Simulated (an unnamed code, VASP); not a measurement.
In2GaN3: VASP beside the unnamed code

The input INCAR:

```
PREC = Accurate ; ENCUT = 520
EDIFF = 1E-6 ; ISMEAR = -1
SIGMA = 0.02 ; LREAL = F
LASPH = T ; NELM = 80
ALGO = Normal ; ISIF = 2
LWAVE = F ; LCHARG = F
GGA = PE ; NBANDS = 36
```

The input KPOINTS:

```
regular mesh
0
Gamma
  8 8 8
```

The input POSCAR:

```
In2GaN3
1.0
   -1.7363901007      1.7363901007      7.4469398450
    1.7363901007     -1.7363901007      7.4469398450
    1.7363901007      1.7363901007     -7.4469398450
Ga N In
1 3 2
Direct
    0.0000000000      0.0000000000      0.0000000000
    0.4292491012      0.9292491012      0.5000000000
    0.7500000000      0.2500000000      0.5000000000
    0.0707508988      0.5707508988      0.5000000000
    0.3393115165      0.3393115165      0.0000000000
    0.6606884835      0.6606884835      0.0000000000
```

Input for the unnamed code:

```yaml
crystal:
  lattice:
    - [-1.7363901007, 1.7363901007, 7.446939845]
    - [1.7363901007, -1.7363901007, 7.446939845]
    - [1.7363901007, 1.7363901007, -7.446939845]
  atoms:
    - { symbol: Ga, position: [0.0, 0.0, 0.0] }
    - { symbol: "N", position: [0.4292491012, 0.9292491012, 0.5] }
    - { symbol: In, position: [0.3393115165, 0.3393115165, 0.0] }
    - { symbol: "N", position: [0.75, 0.25, 0.5] }
    - { symbol: In, position: [0.6606884835, 0.6606884835, 0.0] }
    - { symbol: "N", position: [0.0707508988, 0.5707508988, 0.5] }
kpoints:
  mp_grid: { grid: [8, 8, 8] }
hamiltonian:
  xc: pbe
scf:
  occupations: { method: fermi_dirac, width: 0.02 }
  n_extra_bands: 5
output:
  forces: true
  stress: true
  eigenvalues: true
```

Alike in both runs: task single point; functional PBE; k mesh 8 × 8 × 8; occupations fermi-dirac, width 0.02 eV; no spin polarisation.

|  | VASP | unnamed code |
| --- | --- | --- |
| version | VASP 6.6.1 | unnamed code |
| potentials or method | VASP PAW PBE potentials, release 64 (Ga_d, N, In_d) | plane waves, PAW |
| plane-wave cutoff (eV) | 520 | 420 |
| valence electrons in the cell | 54 | 54 |

VASP gave:

```
pressure (GPa)                     : -3.5
rms of the force components (eV/Å) : 0.012
```

Q: Which values does the unnamed code return?

A: Pressure (GPa): -3.7; rms of the force components (eV/Å): 0.013.

Run times:

- unnamed code: 6.1 s of wall time on 2 threads of an Arm Neoverse V2, started by `dft run input.yaml --threads 2 --pin off --max-ram 3686MiB --backend cpu --events-out ev --progress --plain --runs-dir out`.

Each run was timed once on a host shared with other jobs, which can slow it. A run may also have computed things that aren't shown. The unnamed code was a development build. These times show the scale of the cost.
